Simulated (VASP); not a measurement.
# AlAg (P1) in VASP: single point with LDA

Aim: the single point of AlAg with LDA.

Program: VASP 6.6.1. These are calculated values, not measurements. Logs are shortened: lines on timing, memory, paths and dates and some standing lists are left out, and cuts for length are marked.

**1. The cell of the first run**

The typed cell holds 2 atoms: a = 2.926 Å, b = 2.926 Å, c = 4.428 Å, α = 90.00°, β = 90.00°, γ = 120.00°.

**2. Single point, LDA**

Input file INCAR:

```
SYSTEM = AlAg
  ALGO = Normal
  EDIFF = 1E-6
  ENCUT = 520
  ISIF = 2
  ISMEAR = -1
  LASPH = .True.
  LCHARG = .False.
  LREAL = .False.
  LWAVE = .False.
  NBANDS = 14
  NELM = 80
  PREC = Accurate
  SIGMA = 0.1
```

Input file KPOINTS:

```
k-points
0
Gamma
  7 7 4
  0 0 0
```

Input file POSCAR:

```
AlAg
1.0
    2.9263865500      0.0000000000      0.0000000000
   -1.4631932800      2.5343251000      0.0000000000
    0.0000000000      0.0000000000      4.4276044300
Al Ag
1 1
Direct
   -0.0103298615     -0.0214898509      0.4953115003
    0.6764960750      0.2778873344      0.0183850796
```

Potentials or basis: VASP PAW LDA potentials, release 64 (Al, Ag).

Command:

```
cat potpaw_LDA.64/Al/POTCAR potpaw_LDA.64/Ag/POTCAR > POTCAR
mpirun -np 1 vasp_std > vasp.out
```

OUTCAR:

```text
SYSTEM = AlAg
   EDIFF = 1E-6
   ENCUT = 520
   ISIF = 2
   ISMEAR = -1
   LASPH = .True.
   LREAL = .False.
   NELM = 80
   PREC = Accurate

 ion  position               nearest neighbor table
   1  0.990  0.979  0.495-   2 2.62   2 2.74   2 2.76   2 2.79   2 2.90   2 2.92
   2  0.676  0.278  0.018-   1 2.62   1 2.74   1 2.76   1 2.79   1 2.90   1 2.92

  LATTYP: Found a hexagonal cell.
 ALAT       =     2.9263865500
 C/A-ratio  =     1.5129937055

  Lattice vectors:

 A1 = (   2.9263865500,   0.0000000000,   0.0000000000)
 A2 = (  -1.4631932800,   2.5343251000,   0.0000000000)
 A3 = (   0.0000000000,   0.0000000000,   4.4276044300)

Analysis of symmetry for initial positions (statically):
=====================================================================
 Subroutine PRICEL returns:
 Original cell was already a primitive cell.

 Routine SETGRP: Setting up the symmetry group for a
 hexagonal supercell.

 Subroutine GETGRP returns: Found  1 space group operations
 (whereof  1 operations were pure point group operations)
 out of a pool of 24 trial point group operations.

The static configuration has the point symmetry C_1 .

Analysis of symmetry for dynamics (positions and initial velocities):
=====================================================================
 Subroutine PRICEL returns:
 Original cell was already a primitive cell.

 Routine SETGRP: Setting up the symmetry group for a
 hexagonal supercell.

 Subroutine GETGRP returns: Found  1 space group operations
 (whereof  1 operations were pure point group operations)
 out of a pool of 24 trial point group operations.

The dynamic configuration has the point symmetry C_1 .

 Subroutine INISYM returns: Found  1 space group operations
 (whereof  1 operations are pure point group operations),
 and found     1 'primitive' translations

----------------------------------------------------------------------------------------

                                     Primitive cell

  volume of cell :      32.8370

  direct lattice vectors                    reciprocal lattice vectors
     2.926386550  0.000000000  0.000000000     0.341718356  0.197291185  0.000000000
    -1.463193280  2.534325100  0.000000000     0.000000000  0.394582368  0.000000000
     0.000000000  0.000000000  4.427604430     0.000000000  0.000000000  0.225855768

  length of vectors
     2.926386550  2.926386558  4.427604430     0.394582369  0.394582368  0.225855768

  position of ions in fractional coordinates (direct lattice)
     0.989670139  0.978510149  0.495311500
     0.676496075  0.277887334  0.018385080

  ion indices of the primitive-cell ions
   primitive index   ion index
                 1           1
                 2           2

----------------------------------------------------------------------------------------

 KPOINTS: k-points

Automatic generation of k-mesh.
 Grid dimensions read from file:
 generate k-points for:    7    7    4

 Generating k-lattice:

  Cartesian coordinates                     Fractional coordinates (reciprocal lattice)
     0.048816908  0.028184455  0.000000000     0.142857143  0.000000000  0.000000000
     0.000000000  0.056368910  0.000000000     0.000000000  0.142857143  0.000000000
     0.000000000  0.000000000  0.056463942     0.000000000  0.000000000  0.250000000

  Length of vectors
     0.056368910  0.056368910  0.056463942

  Shift w.r.t. Gamma in fractional coordinates (k-lattice)
     0.000000000  0.000000000  0.000000000

 Subroutine IBZKPT returns following result:
 ===========================================

 Found     99 irreducible k-points:

 Following reciprocal coordinates:
            Coordinates               Weight
  0.000000  0.000000  0.000000      1.000000
  0.142857 -0.000000  0.000000      2.000000
  0.000000  0.142857  0.000000      2.000000
 -0.142857  0.142857  0.000000      2.000000
  0.285714 -0.000000  0.000000      2.000000
  0.000000  0.285714  0.000000      2.000000
[... 16 lines left out ...]
  0.285714  0.285714  0.000000      2.000000
 -0.285714 -0.428571  0.000000      2.000000
 [... further k-points ...]
   k-points           NKPTS =     99   k-points in BZ     NKDIM =     99   number of bands    NBANDS=     14
   number of dos      NEDOS =    301   number of ions     NIONS =      2
   total plane-waves  NPLWV =  20736
   dimension x,y,z NGX =    24 NGY =   24 NGZ =   36
   dimension x,y,z NGXF=    48 NGYF=   48 NGZF=   72
   ions per type =               1   1
   NGX,Y,Z   is equivalent  to a cutoff of  13.63, 13.63, 13.52 a.u.
   NGXF,Y,Z  is equivalent  to a cutoff of  27.27, 27.27, 27.03 a.u.
 SYSTEM =  AlAg
   PREC   = accura    normal or accurate (medium, high low for compatibility)
   ISTART =      0    job   : 0-new  1-cont  2-samecut
   ICHARG =      2    charge: 1-file 2-atom 10-const
   ISPIN  =      1    spin polarized calculation?
   LNONCOLLINEAR =      F non collinear calculations
   LSORBIT =      F    spin-orbit coupling
   LASPH  =      T    aspherical Exc in radial PAW
   ENCUT  =  520.0 eV  38.22 Ry    6.18 a.u.   5.44  5.44  8.23*2*pi/ulx,y,z
   NELM   =     80;   NELMIN=  2; NELMDL= -5     # of ELM steps
   EDIFF  = 0.1E-05   stopping-criterion for ELM
   LREAL  =      F    real-space projection
   EDIFFG = 0.1E-04   stopping-criterion for IOM
   NSW    =      0    number of steps for IOM
   IBRION =     -1    ionic relax: 0-MD 1-quasi-New 2-CG
   NFREE  =      0    steps in history (QN), initial steepest desc. (CG)
   ISIF   =      2    stress and relaxation
   ISYM   =      2    0-nonsym 1-usesym 2-fastsym
   POTIM  = 0.5000    time-step for ionic-motion
   TEBEG  =    0.0;   TEEND  =   0.0 temperature during run
   PSTRESS=    0.0 pullay stress
   NELECT =      14.0000    total number of electrons
   NUPDOWN=      -1.0000    fix difference up-down
   EMIN   =  10.00;   EMAX   =-10.00  energy-range for DOS
   EFERMI =   0.00;   METHOD = LEGACY
   ISMEAR =    -1;   SIGMA  =   0.10  broadening in eV -4-tet -1-fermi 0-gaus
   EFERMI_NEDOS =   21; number of points for ismear=-14 and -15
   IALGO  =     38    algorithm
   IMIX   =      4    mixing-type and parameters
     AMIX     =   0.40;   BMIX     =  1.00
     AMIX_MAG =   1.60;   BMIX_MAG =  1.00
  volume/ion in A,a.u.               =      16.42       110.80
  Fermi-wavevector in a.u.,A,eV,Ry     =   1.232149  2.328424 20.656245  1.518191
  Thomas-Fermi vector in A             =   2.366931
   LORBIT       =      0    0 simple, 1 ext, 2 COOP (PROOUT), +10 PAW based schemes
   GGA     = CA    functional components
   LHFCALC =     F    Hartree Fock is set to
   AEXX    =    0.0000 exact exchange contribution
   IVDW    =     0    specifies the selected vdW correction
   LEPSILON=     F    determine dielectric tensor
   LRPA    =     F    only Hartree local field effects (RPA)
 non-spin polarized calculation
  energy-cutoff  :      520.00
  volume of cell :       32.84
 maximum number of plane-waves:       910
 NGX is ok and might be reduce to    24
   NGX = 11   NGY = 11   NGZ = 17

 number of electron      13.9999999 magnetization

 Free energy of the ion-electron system (eV)
  ---------------------------------------------------
  ext. energy  EPLUGINS =         0.00000000
  ---------------------------------------------------
  free energy    TOTEN  =        -8.04924789 eV

  energy without entropy =       -8.02908977  energy(sigma->0) =       -8.03916883

 E-fermi :   8.8474     XC(G=0): -11.5851

 val. band max:        8.7649081039   @ k =  -0.4286   0.4286   0.5000
 cond. band min:       8.9042509179   @ k =   0.0000   0.2857   0.0000
 fundamental gap:      0.1393428140
 Fermi energy:         8.8474393791

 k-point     1 :       0.0000    0.0000    0.0000
  band No.  band energies     occupation
      1      -1.5898      2.00000
      2       1.8632      2.00000
      3       3.1478      2.00000
      4       3.1613      2.00000
      5       3.8887      2.00000
      6       3.9653      2.00000
      7       6.0940      2.00000
      8       9.0085      0.33313
      9      19.5819      0.00000
     10      19.7951      0.00000
     11      20.4938      0.00000
     12      20.5895      0.00000
     13      21.5707      0.00000
     14      24.5756      0.00000

 k-point     2 :       0.1429   -0.0000    0.0000
  band No.  band energies     occupation
      1      -1.1168      2.00000
      2       2.1357      2.00000
      3       3.0163      2.00000
      4       3.3667      2.00000
      5       3.4235      2.00000
      6       3.8570      2.00000
      7       7.0526      2.00000
      8       9.2634      0.03074
      9      15.6753      0.00000
     10      17.6149      0.00000
     11      19.5891      0.00000
     12      22.1827      0.00000
     13      23.3772      0.00000
     14      23.6615      0.00000

 k-point     3 :       0.0000    0.1429    0.0000
  band No.  band energies     occupation
      1      -1.1175      2.00000
      2       2.1341      2.00000
      3       3.0168      2.00000
      4       3.3801      2.00000
      5       3.4250      2.00000
      6       3.8462      2.00000
      7       7.0478      2.00000
      8       9.2621      0.03115
      9      15.6871      0.00000
     10      17.5991      0.00000
     11      19.5990      0.00000
     12      22.1622      0.00000
     13      23.3826      0.00000
     14      23.6443      0.00000
[... 324 lines left out ...]
 k-point    23 :       0.2857    0.2857    0.0000
  band No.  band energies     occupation
      1       2.3915      2.00000
      2       2.6023      2.00000
      3       2.6684      2.00000
      4       2.9846      2.00000
      5       3.1728      2.00000
      6       6.0670      2.00000
      7       8.4906      1.94516
      8       8.6638      1.72509
      9      12.6198      0.00000
     10      13.8972      0.00000
     11      15.6882      0.00000
     12      17.3796      0.00000
     13      17.5915      0.00000
     14      17.7794      0.00000

 k-point    24 :      -0.2857   -0.4286    0.0000
  band No.  band energies     occupation
      1       2.3672      2.00000
      2       2.5684      2.00000
      3       2.6715      2.00000
      4       3.0534      2.00000
      5       3.1708      2.00000
      6       6.0565      2.00000
      7       8.4736      1.95353
      8       8.6603      1.73321
      9      12.7467      0.00000
     10      13.8944      0.00000
     11      15.5370      0.00000
     12      17.3687      0.00000
     13      17.5697      0.00000
     14      17.8618      0.00000

 [... further k-points ...]

------------------------ aborting loop because EDIFF is reached ----------------------------------------

  FORCE on cell =-STRESS in cart. coord.  units (eV):
  Direction    XX          YY          ZZ          XY          YZ          ZX
  --------------------------------------------------------------------------------------
  -------------------------------------------------------------------------------------
  Total       -0.5499944     -0.5776083     -1.2678953     -0.0190211     -0.0867218      0.1232554
  in kB      -26.8352726    -28.1826084    -61.8630247     -0.9280763     -4.2313199      6.0138647
  external PRESSURE =     -38.9603019 kB  Pullay stress =       0.0000000 kB

 VOLUME and BASIS-vectors are now :
 -----------------------------------------------------------------------------
  energy-cutoff  :      520.00
  volume of cell :       32.84
      direct lattice vectors                 reciprocal lattice vectors
     2.926386550  0.000000000  0.000000000     0.341718356  0.197291185  0.000000000
    -1.463193280  2.534325100  0.000000000     0.000000000  0.394582368  0.000000000
     0.000000000  0.000000000  4.427604430     0.000000000  0.000000000  0.225855768

 POSITION                                       TOTAL-FORCE (eV/Angst)
 -----------------------------------------------------------------------------------
      1.46441      2.47986      2.19304         0.161563     -0.113388      0.487752
      1.57309      0.70426      0.08140        -0.161563      0.113388     -0.487752
 -----------------------------------------------------------------------------------
    total drift:                               -0.000089     -0.000006     -0.000412

  FREE ENERGIE OF THE ION-ELECTRON SYSTEM (eV)
  ---------------------------------------------------
  free  energy   TOTEN  =        -8.0492478881 eV

  energy  without entropy=       -8.0290897734  energy(sigma->0) =       -8.03916883
```

Wall time 48 s (1 thread of Intel Xeon 8259CL, shared host); peak memory 0.17 GiB.

What came out:

```yaml
Free_energy: -8.0492 eV
Pressure: -3.9 GPa
Largest_force: 0.526 eV/Å
Band_gap_on_the_k_mesh: zero (band 7 reaches 9.41 eV, above the bottom of band 8 at 8.31 eV)
```

Forces on the atoms (eV/Å):
```
Al   0.162 -0.113  0.488
Ag  -0.162  0.113 -0.488
```

Levels at points of the mesh, in eV from the Fermi level:
```tsv
k point	band 5	band 6	band 7	band 8	band 9	band 10
(0.00, 0.00, 0.00)	-4.96	-4.88	-2.75	0.16	10.73	10.95
(0.00, 0.00, 0.50)	-5.68	-4.99	-4.92	6.56	9.45	11.15
```
